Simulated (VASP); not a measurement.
# In3H2 (P-3m1) in VASP: a series of runs, part 2 of 2

VASP 6.6.1. Earlier steps stand in the parts before.

## 3. Single point, PBE

This run uses another cell than the first one, of 19.02 Å³/atom.

INCAR

```
PREC = Accurate
ENCUT = 520
EDIFF = 1E-6
ISMEAR = 0
SIGMA = 0.1
LREAL = F
LASPH = T
NELM = 100
ALGO = Normal
ISIF = 2
LWAVE = F
LCHARG = F
GGA = PE
NBANDS = 28
```

KPOINTS

```
regular mesh
0
Gamma
  6 6 4
```

POSCAR

```
In3H2
1.0
    3.5931549402      0.0000000000      0.0000000000
   -1.7965774701      3.1117634579      0.0000000000
    0.0000000000      0.0000000000      8.5060516263
In H
3 2
Direct
    0.0000000000      0.0000000000      0.0000000000
    0.3333333333      0.6666666667      0.6565128658
    0.6666666667      0.3333333333      0.3434871342
    0.3333333333      0.6666666667      0.2482002710
    0.6666666667      0.3333333333      0.7517997290
```

Potentials or basis: VASP PAW PBE potentials, release 64 (In_d, H).

On the command line:

```
$ cat potpaw_PBE.64/In_d/POTCAR potpaw_PBE.64/H/POTCAR > POTCAR
$ mpirun -np 1 vasp_std > vasp.out
```

OUTCAR:

```text
PREC = Accurate
   ENCUT = 520
   EDIFF = 1E-6
   ISMEAR = 0
   LREAL = F
   LASPH = T
   NELM = 100
   ISIF = 2
   GGA = PE

 ion  position               nearest neighbor table
   1  0.000  0.000  0.000-   2 3.58   3 3.58   2 3.58   3 3.58   3 3.58   2 3.58
   2  0.333  0.667  0.657-   5 2.23   5 2.23   5 2.23   3 3.38   3 3.38   3 3.38   1 3.58   1 3.58
                             1 3.58
   3  0.667  0.333  0.343-   4 2.23   4 2.23   4 2.23   2 3.38   2 3.38   2 3.38   1 3.58   1 3.58
                             1 3.58
   4  0.333  0.667  0.248-   3 2.23   3 2.23   3 2.23
   5  0.667  0.333  0.752-   2 2.23   2 2.23   2 2.23

  LATTYP: Found a hexagonal cell.
 ALAT       =     3.5931549402
 C/A-ratio  =     2.3672933029

  Lattice vectors:

 A1 = (   3.5931549402,   0.0000000000,   0.0000000000)
 A2 = (  -1.7965774701,   3.1117634579,   0.0000000000)
 A3 = (   0.0000000000,   0.0000000000,   8.5060516263)

Analysis of symmetry for initial positions (statically):
=====================================================================
 Subroutine PRICEL returns:
 Original cell was already a primitive cell.

 Routine SETGRP: Setting up the symmetry group for a
 hexagonal supercell.

 Subroutine GETGRP returns: Found 12 space group operations
 (whereof 12 operations were pure point group operations)
 out of a pool of 24 trial point group operations.

The static configuration has the point symmetry D_3d.

Analysis of symmetry for dynamics (positions and initial velocities):
=====================================================================
 Subroutine PRICEL returns:
 Original cell was already a primitive cell.

 Routine SETGRP: Setting up the symmetry group for a
 hexagonal supercell.

 Subroutine GETGRP returns: Found 12 space group operations
 (whereof 12 operations were pure point group operations)
 out of a pool of 24 trial point group operations.

The dynamic configuration has the point symmetry D_3d.

 Subroutine INISYM returns: Found 12 space group operations
 (whereof 12 operations are pure point group operations),
 and found     1 'primitive' translations

----------------------------------------------------------------------------------------

                                     Primitive cell

  volume of cell :      95.1066

  direct lattice vectors                    reciprocal lattice vectors
     3.593154940  0.000000000  0.000000000     0.278306952  0.160680594  0.000000000
    -1.796577470  3.111763458  0.000000000     0.000000000  0.321361187  0.000000000
     0.000000000  0.000000000  8.506051626     0.000000000  0.000000000  0.117563359

  length of vectors
     3.593154940  3.593154940  8.506051626     0.321361187  0.321361187  0.117563359

  position of ions in fractional coordinates (direct lattice)
     0.000000000  0.000000000  0.000000000
     0.333333333  0.666666667  0.656512866
     0.666666667  0.333333333  0.343487134
     0.333333333  0.666666667  0.248200271
     0.666666667  0.333333333  0.751799729

  ion indices of the primitive-cell ions
   primitive index   ion index
[... 26 lines left out ...]

 Subroutine IBZKPT returns following result:
 ===========================================

 Found     24 irreducible k-points:

 Following reciprocal coordinates:
            Coordinates               Weight
  0.000000  0.000000  0.000000      1.000000
  0.166667 -0.000000  0.000000      6.000000
  0.333333  0.000000  0.000000      6.000000
  0.500000 -0.000000  0.000000      3.000000
  0.166667  0.166667  0.000000      6.000000
  0.333333  0.166667  0.000000     12.000000
[... 16 lines left out ...]
  0.333333  0.166667  0.500000     12.000000
  0.333333  0.333333  0.500000      2.000000
   k-points           NKPTS =     24   k-points in BZ     NKDIM =     24   number of bands    NBANDS=     28
   number of dos      NEDOS =    301   number of ions     NIONS =      5
   total plane-waves  NPLWV =  50176
   dimension x,y,z NGX =    28 NGY =   28 NGZ =   64
   dimension x,y,z NGXF=    56 NGYF=   56 NGZF=  128
   ions per type =               3   2
   NGX,Y,Z   is equivalent  to a cutoff of  12.95, 12.95, 12.51 a.u.
   NGXF,Y,Z  is equivalent  to a cutoff of  25.91, 25.91, 25.02 a.u.
 SYSTEM =  unknown system
   PREC   = accura    normal or accurate (medium, high low for compatibility)
   ISTART =      0    job   : 0-new  1-cont  2-samecut
   ICHARG =      2    charge: 1-file 2-atom 10-const
   ISPIN  =      1    spin polarized calculation?
   LNONCOLLINEAR =      F non collinear calculations
   LSORBIT =      F    spin-orbit coupling
   LASPH  =      T    aspherical Exc in radial PAW
   ENCUT  =  520.0 eV  38.22 Ry    6.18 a.u.   6.68  6.68 15.82*2*pi/ulx,y,z
   NELM   =    100;   NELMIN=  2; NELMDL= -5     # of ELM steps
   EDIFF  = 0.1E-05   stopping-criterion for ELM
   LREAL  =      F    real-space projection
   EDIFFG = 0.1E-04   stopping-criterion for IOM
   NSW    =      0    number of steps for IOM
   IBRION =     -1    ionic relax: 0-MD 1-quasi-New 2-CG
   NFREE  =      0    steps in history (QN), initial steepest desc. (CG)
   ISIF   =      2    stress and relaxation
   ISYM   =      2    0-nonsym 1-usesym 2-fastsym
   POTIM  = 0.5000    time-step for ionic-motion
   TEBEG  =    0.0;   TEEND  =   0.0 temperature during run
   PSTRESS=    0.0 pullay stress
   NELECT =      41.0000    total number of electrons
   NUPDOWN=      -1.0000    fix difference up-down
   EMIN   =  10.00;   EMAX   =-10.00  energy-range for DOS
   EFERMI =   0.00;   METHOD = LEGACY
   ISMEAR =     0;   SIGMA  =   0.10  broadening in eV -4-tet -1-fermi 0-gaus
   EFERMI_NEDOS =   21; number of points for ismear=-14 and -15
   IALGO  =     38    algorithm
   IMIX   =      4    mixing-type and parameters
     AMIX     =   0.40;   BMIX     =  1.00
     AMIX_MAG =   1.60;   BMIX_MAG =  1.00
  volume/ion in A,a.u.               =      19.02       128.36
  Fermi-wavevector in a.u.,A,eV,Ry     =   1.236704  2.337033 20.809267  1.529438
  Thomas-Fermi vector in A             =   2.371302
   LORBIT       =      0    0 simple, 1 ext, 2 COOP (PROOUT), +10 PAW based schemes
   GGA     = PE    functional components
   LHFCALC =     F    Hartree Fock is set to
   AEXX    =    0.0000 exact exchange contribution
   IVDW    =     0    specifies the selected vdW correction
   LEPSILON=     F    determine dielectric tensor
   LRPA    =     F    only Hartree local field effects (RPA)
 non-spin polarized calculation
 Gauss-broadening in eV      SIGMA  =   0.10
  energy-cutoff  :      520.00
  volume of cell :       95.11
 maximum number of plane-waves:      2588
 NGX is ok and might be reduce to    28

 number of electron      41.0000016 magnetization

 Free energy of the ion-electron system (eV)
  ---------------------------------------------------
  ext. energy  EPLUGINS =         0.00000000
  ---------------------------------------------------
  free energy    TOTEN  =       -12.72394296 eV

  energy without entropy =      -12.71534414  energy(sigma->0) =      -12.71964355

 E-fermi :   6.1996     XC(G=0):  -9.7217

 val. band max:        6.0366465598   @ k =   0.3333   0.3333   0.2500
 cond. band min:       6.2433677325   @ k =   0.3333   0.1667   0.5000
 fundamental gap:      0.2067211727
 Fermi energy:         6.1995723579

 k-point     1 :       0.0000    0.0000    0.0000
  band No.  band energies     occupation
      1      -8.6248      2.00000
      2      -8.6182      2.00000
      3      -8.6022      2.00000
      4      -8.6022      2.00000
      5      -8.5860      2.00000
      6      -8.5860      2.00000
[... 733 lines left out ...]
     27       8.9203      0.00000
     28      14.4632      0.00000

------------------------ aborting loop because EDIFF is reached ----------------------------------------

  FORCE on cell =-STRESS in cart. coord.  units (eV):
  Direction    XX          YY          ZZ          XY          YZ          ZX
  --------------------------------------------------------------------------------------
  -------------------------------------------------------------------------------------
  Total       -0.0502301     -0.0502301     -0.1196872      0.0000000      0.0000000      0.0000000
  in kB       -0.8461830     -0.8461830     -2.0162658      0.0000000      0.0000000      0.0000000
  external PRESSURE =      -1.2362106 kB  Pullay stress =       0.0000000 kB

 VOLUME and BASIS-vectors are now :
 -----------------------------------------------------------------------------
  energy-cutoff  :      520.00
  volume of cell :       95.11
      direct lattice vectors                 reciprocal lattice vectors
     3.593154940  0.000000000  0.000000000     0.278306952  0.160680594  0.000000000
    -1.796577470  3.111763458  0.000000000     0.000000000  0.321361187  0.000000000
     0.000000000  0.000000000  8.506051626     0.000000000  0.000000000  0.117563359

 POSITION                                       TOTAL-FORCE (eV/Angst)
 -----------------------------------------------------------------------------------
      0.00000      0.00000      0.00000        -0.000000      0.000000     -0.000000
     -0.00000      2.07451      5.58433        -0.000000     -0.000000      0.000343
      1.79658      1.03725      2.92172         0.000000      0.000000     -0.000343
     -0.00000      2.07451      2.11120        -0.000000     -0.000000     -0.002384
      1.79658      1.03725      6.39485         0.000000      0.000000      0.002384
 -----------------------------------------------------------------------------------
    total drift:                                0.000000      0.000000      0.000000

  FREE ENERGIE OF THE ION-ELECTRON SYSTEM (eV)
  ---------------------------------------------------
  free  energy   TOTEN  =       -12.7239429614 eV

  energy  without entropy=      -12.7153441387  energy(sigma->0) =      -12.71964355
```

Wall time 46 s (1 thread of Intel Xeon Platinum 8488C (Sapphire Rapids), shared host); peak memory 0.23 GiB.

What came out:

```
Free energy            : -12.7239 eV
Pressure               : -0.1 GPa
Band gap on the k mesh : zero (an odd number of electrons rules out a gap without spin polarisation)
```

Forces in eV/Å, atoms in the order of the input:
```
In   0.000  0.000  0.000
In   0.000  0.000  0.000
In   0.000  0.000  0.000
H    0.000  0.000 -0.002
H    0.000  0.000  0.002
```

Stress tensor (GPa, compression positive):
```
-0.08  0.00  0.00
 0.00 -0.08  0.00
 0.00  0.00 -0.20
```

Caveat: spin-orbit coupling is left out, which moves the levels of the heavy elements.

## 4. Relaxation of cell and atoms, PBE

INCAR

```
SYSTEM = In3H2
PREC     = Accurate       ! precision mode
ENCUT    = 600            ! plane-wave cutoff, eV
EDIFF    = 1E-6           ! SCF threshold, eV
ISMEAR   = 0              ! smearing method
SIGMA    = 0.1            ! smearing width, eV
LREAL    = .FALSE.        ! projectors in reciprocal space
LASPH    = .TRUE.         ! aspherical terms in the spheres
NELM     = 80             ! most SCF steps
ALGO     = Normal         ! electronic algorithm
ISIF     = 3              ! what is computed and relaxed
LWAVE    = .FALSE.        ! write WAVECAR
LCHARG   = .FALSE.        ! write CHGCAR
GGA      = PE             ! functional
IBRION   = 2              ! ionic algorithm
NSW      = 90             ! ionic steps
EDIFFG   = -0.04          ! ionic threshold
```

KPOINTS

```
Automatic mesh
0
G
  6 6 4
  0 0 0
```

POSCAR

```
In3H2
1.0
    3.9480340672      0.0000000000      0.0000000000
   -1.9740170336      3.4190977972      0.0000000000
    0.0000000000      0.0000000000      6.1424997036
In H
3 2
Direct
    0.0000000000      0.0000000000      0.0000000000
    0.3333333333      0.6666666667      0.6450000000
    0.6666666667      0.3333333333      0.3550000000
    0.3333333333      0.6666666667      0.2450000000
    0.6666666667      0.3333333333      0.7550000000
```

Potentials or basis: VASP PAW PBE potentials, release 64 (In_d, H).

On the command line:

```
$ cat potpaw_PBE.64/In_d/POTCAR potpaw_PBE.64/H/POTCAR > POTCAR
$ mpirun -np 1 vasp_std > vasp.out
```

OUTCAR:

```text
SYSTEM = In3H2
   PREC = Accurate
   ENCUT = 600
   EDIFF = 1E-6
   ISMEAR = 0
   LREAL = .FALSE.
   LASPH = .TRUE.
   NELM = 80
   ISIF = 3
   GGA = PE
   IBRION = 2
   NSW = 90
   EDIFFG = -0.04

 ion  position               nearest neighbor table
   1  0.000  0.000  0.000-   2 3.15   3 3.15   2 3.15   3 3.15   3 3.15   2 3.15
   2  0.333  0.667  0.645-   5 2.38   5 2.38   5 2.38   3 2.89   3 2.89   3 2.89   1 3.15   1 3.15
                             1 3.15
   3  0.667  0.333  0.355-   4 2.38   4 2.38   4 2.38   2 2.89   2 2.89   2 2.89   1 3.15   1 3.15
                             1 3.15
   4  0.333  0.667  0.245-   3 2.38   3 2.38   3 2.38
   5  0.667  0.333  0.755-   2 2.38   2 2.38   2 2.38

  LATTYP: Found a hexagonal cell.
 ALAT       =     3.9480340672
 C/A-ratio  =     1.5558375635

  Lattice vectors:

 A1 = (   3.9480340672,   0.0000000000,   0.0000000000)
 A2 = (  -1.9740170336,   3.4190977972,   0.0000000000)
 A3 = (   0.0000000000,   0.0000000000,   6.1424997036)

[... 949 lines left out ...]

[... ionic steps 4 to 18 ...]

--------------------------------------- Ionic step       19  -------------------------------------------

 number of electron      40.9999972 magnetization

------------------------ aborting loop because EDIFF is reached ----------------------------------------
[... 73 lines left out ...]
--------------------------------------- Ionic step       21  -------------------------------------------

 number of electron      40.9999977 magnetization

 Free energy of the ion-electron system (eV)
  ---------------------------------------------------
  ext. energy  EPLUGINS =         0.00000000
  ---------------------------------------------------
  free energy    TOTEN  =       -12.70134232 eV

  energy without entropy =      -12.69278836  energy(sigma->0) =      -12.69706534

 E-fermi :   6.2507     XC(G=0):  -9.7509

 val. band max:        6.0973538309   @ k =   0.3333   0.3333   0.2500
 cond. band min:       6.2865613892   @ k =   0.3333   0.1667   0.5000
 fundamental gap:      0.1892075582
 Fermi energy:         6.2506835460

 k-point     1 :       0.0000    0.0000    0.0000
  band No.  band energies     occupation
      1      -8.5620      2.00000
      2      -8.5612      2.00000
      3      -8.5433      2.00000
      4      -8.5433      2.00000
      5      -8.5227      2.00000
      6      -8.5227      2.00000
[... 669 lines left out ...]
  FREE ENERGIE OF THE ION-ELECTRON SYSTEM (eV)
  ---------------------------------------------------
  free  energy   TOTEN  =       -12.7013423249 eV

  energy  without entropy=      -12.6927883629  energy(sigma->0) =      -12.69706534

 reached required accuracy - stopping structural energy minimisation
```

Wall time 8.8 min (1 thread of Intel Xeon Platinum 8488C (Sapphire Rapids), shared host); peak memory 0.25 GiB.

What came out:

```
Free energy                           : -12.7013 eV
Relaxed volume                        : 18.90 Å³/atom
Relaxed cell                          : a = 3.594 Å, b = 3.594 Å, c = 8.448 Å, α = 90.00°, β = 90.00°, γ = 120.00°
Space group after relaxing (to 0.1 Å) : P-3m1 (No. 164)
Energy gained by relaxing             : 203.4 meV/atom
Ionic steps                           : 21
Pressure after relaxing               : -0.1 GPa
Largest force after relaxing          : 0.037 eV/Å
```

Forces in eV/Å, atoms in the order of the input:
```
In   0.000  0.000  0.000
In   0.000  0.000 -0.037
In   0.000  0.000  0.037
H    0.000  0.000 -0.001
H    0.000  0.000  0.001
```

Stress tensor (GPa, compression positive):
```
 0.04  0.00  0.00
 0.00  0.04  0.00
 0.00  0.00 -0.27
```

The path:
```csv
step,energy change (eV),largest force (eV/Å),pressure (GPa),volume (Å³)
1,0.0000,1.1271,6.83,82.92
2,-0.3563,0.5058,1.14,91.66
3,-0.4125,0.1709,-1.85,100.30
4,-0.4173,0.2207,-1.38,98.53
5,-0.4945,0.1699,-1.25,97.28
6,-0.6947,0.2110,0.28,93.21
7,-0.5584,1.0052,6.83,83.82
8,-0.7362,0.5693,2.04,89.87
9,-0.7963,0.5512,1.62,90.90
10,-0.8853,0.4905,0.86,93.44
11,-0.9141,0.3958,0.11,94.72
12,-0.9375,0.1708,-1.60,98.59
13,-0.9404,0.2117,-1.23,97.60
14,-0.9677,0.1572,-0.91,96.19
15,-0.9924,0.1390,-0.14,93.57
16,-1.0019,0.1229,0.11,93.11
17,-1.0057,0.1000,0.42,92.56
18,-1.0099,0.0906,0.06,93.70
19,-1.0110,0.0814,-0.30,94.81
20,-1.0143,0.0541,-0.24,94.71
21,-1.0172,0.0374,-0.07,94.52
```

Final structure:
```yaml
crystal:
  lattice:
    - [3.59429, 0.00000, 0.00000]
    - [-1.79714, 3.11274, 0.00000]
    - [0.00000, 0.00000, 8.44789]
  atoms:
    - { symbol: In, position: [0.00000, 0.00000, 0.00000] }
    - { symbol: In, position: [0.33333, 0.66667, 0.65775] }
    - { symbol: In, position: [0.66667, 0.33333, 0.34225] }
    - { symbol: H, position: [0.33333, 0.66667, 0.24700] }
    - { symbol: H, position: [0.66667, 0.33333, 0.75300] }
```

Caveat: the highest band is partly filled, so the run has too few bands; a cell axis changed by over 15 % at a fixed basis, so the end point is rough; spin-orbit coupling is left out, which moves the levels of the heavy elements.

## 5. Overview

```csv
task,cell,cutoff (eV),gap on the mesh (eV),pressure (GPa),largest force (eV/Å)
single point,"a = 3.948, b = 3.948, c = 6.142 Å, angles 90.0, 90.0, 120.0°, 5 atoms, atomic positions A",520,none,6.8,1.13
single point,"a = 3.593, b = 3.593, c = 8.506 Å, angles 90.0, 90.0, 120.0°, 5 atoms, atomic positions B",520,none,-0.1,-
relaxation of cell and atoms,"relaxed from a = 3.948, b = 3.948, c = 6.142 Å, angles 90.0, 90.0, 120.0°, 5 atoms, atomic positions A",600,-,-0.1,0.04
```

Alike in all rows: level PBE; potentials or basis VASP PAW PBE potentials, release 64 (In_d, H); no spin polarisation; k mesh 6 × 6 × 4; smearing gaussian 0.1 eV.

Caveats: spin-orbit coupling is left out, which moves the levels of the heavy elements; the stress differs along the axes, from 5 to 11 GPa (at least some runs); forces of over 1 eV/Å act on the atoms, so gaps and moduli don't describe the material at rest (at least some runs); the highest band is partly filled, so the run has too few bands (at least some runs); a cell axis changed by over 15 % at a fixed basis, so the end point is rough (at least some runs).

Total energies depend on the potentials used, so only differences within one code and one set of settings carry meaning.

The gap in the log of VASP goes by the Fermi energy; the results here count the filled bands.